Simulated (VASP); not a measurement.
LiBe2S3, 6 atoms in the cell. It takes space group P-3m1 (No. 164, trigonal). Conventional cell: a = 3.289 Å, b = 3.289 Å, c = 8.868 Å, α = 90.00°, β = 90.00°, γ = 120.00°. Li (site symmetry -3m) has 6 S at 2.58 Å and 6 Li at 3.29 Å and 6 Be at 3.30 Å within 3.4 Å. Be (site symmetry 3m) has 6 S at 2.13 to 2.57 Å within 2.8 Å. Within 3.4 Å of S (site symmetry -3m) lie 6 Be at 2.57 Å and 12 S at 3.29 Å. Within 2.8 Å of S (site symmetry 3m) lie 3 Be at 2.13 Å and 3 Li at 2.58 Å. 

- Program: VASP 6.6.1
- Task: single point
- Functional: PBE
- Potentials or basis: VASP PAW PBE potentials, release 64 (Li_sv, Be, S)
- Cutoff: 750 eV
- k mesh: 6 × 6 × 2
- Occupations: gaussian, width 0.1 eV
- Spin: no spin polarisation
- Dipole correction: no
- Further INCAR settings: ALGO = Normal; EDIFF = 1e-06; NBANDS = 22

Potentials or basis: VASP PAW PBE potentials, release 64 (Li_sv, Be, S).

Run with:

```bash
$ cat potpaw_PBE.64/Li_sv/POTCAR potpaw_PBE.64/Be/POTCAR potpaw_PBE.64/S/POTCAR > POTCAR
$ mpirun -np 1 vasp_std > vasp.out
```

Hardware: 1 thread of Intel Xeon 8481C, with other jobs on the host.

**Question.** How long does it take, and how much memory?

**Answer.** Wall time 53 s on 1 thread of Intel Xeon 8481C, with other jobs on the host, peak memory 0.26 GiB. Counts: scf iterations 15, k points 14.
